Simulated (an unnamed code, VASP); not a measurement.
**One calculation of Pd, two programs**

Contents of INCAR:

```
PREC = Accurate ; ENCUT = 500
EDIFF = 1E-6 ; ISMEAR = -1
SIGMA = 0.05 ; LREAL = F
LASPH = T ; NELM = 120
ALGO = Normal ; ISIF = 2
LWAVE = F ; LCHARG = F
GGA = PS ; NBANDS = 11
GGA_COMPAT = F
```

Contents of KPOINTS:

```
Automatic mesh
0
Gamma
  12 12 12
```

The input POSCAR:

```
Pd
1.0
   -1.6351722400      1.6351722400      1.5722810000
    1.6351722400     -1.6351722400      1.5722810000
    1.6351722400      1.6351722400     -1.5722810000
Pd
1
Direct
    0.0000000000      0.0000000000      0.0000000000
```

input.yaml

```yaml
crystal:
  lattice:
    - [-1.63517224, 1.63517224, 1.572281]
    - [1.63517224, -1.63517224, 1.572281]
    - [1.63517224, 1.63517224, -1.572281]
  atoms:
    - { symbol: Pd, position: [0.0, 0.0, 0.0] }
kpoints:
  mp_grid: { grid: [12, 12, 12] }
scf:
  occupations: { method: fermi_dirac, width: 0.05 }
hamiltonian:
  xc: pbesol
  pseudopotentials: { kind: all_electron, lapw: { basis_error: 0.001 } }
output:
  forces: true
  stress: true
  eigenvalues: true
```

Change from the starting cell: strain_xy = 0.04.

Alike in both runs: task single point; functional PBEsol; k mesh 12 × 12 × 12; occupations fermi-dirac, width 0.05 eV; no spin polarisation.

|  | VASP | unnamed code |
| --- | --- | --- |
| version | VASP 6.6.1 | unnamed code |
| potentials or method | VASP PAW PBE potentials, release 64 (Pd), cutoff 500 eV | all-electron LAPW, scalar-relativistic |

VASP gave:

| Property | Result |
| --- | --- |
| gap on the k mesh at the Fermi level (eV) | none |
| pressure (GPa) | -19.0 |
| traceless stress, the component that is largest in VASP (GPa) | -0.78 |

Problem. Which values does the unnamed code return?

Solution. gap on the k mesh at the Fermi level (eV): none; pressure (GPa): -18.9; traceless stress, the component that is largest in VASP (GPa): -0.80.

VASP's potentials were made for PBE, not for PBEsol. A gap of «none» marks a metal or a gap that the smearing closes. The unnamed code ran all-electron here, and VASP with PAW potentials.

Cost of the runs:

- unnamed code: 19 s of wall time on 1 thread of an Intel Xeon Platinum 8375C (Ice Lake), started by `dft run input.yaml --threads 1 --pin off --max-ram 3072MiB --backend cpu --events-out ev --progress --plain --runs-dir out`.

Each run was timed once on a host shared with other jobs, which can slow it. A run may also have computed things that aren't shown. The unnamed code was a development build. These times show the scale of the cost.
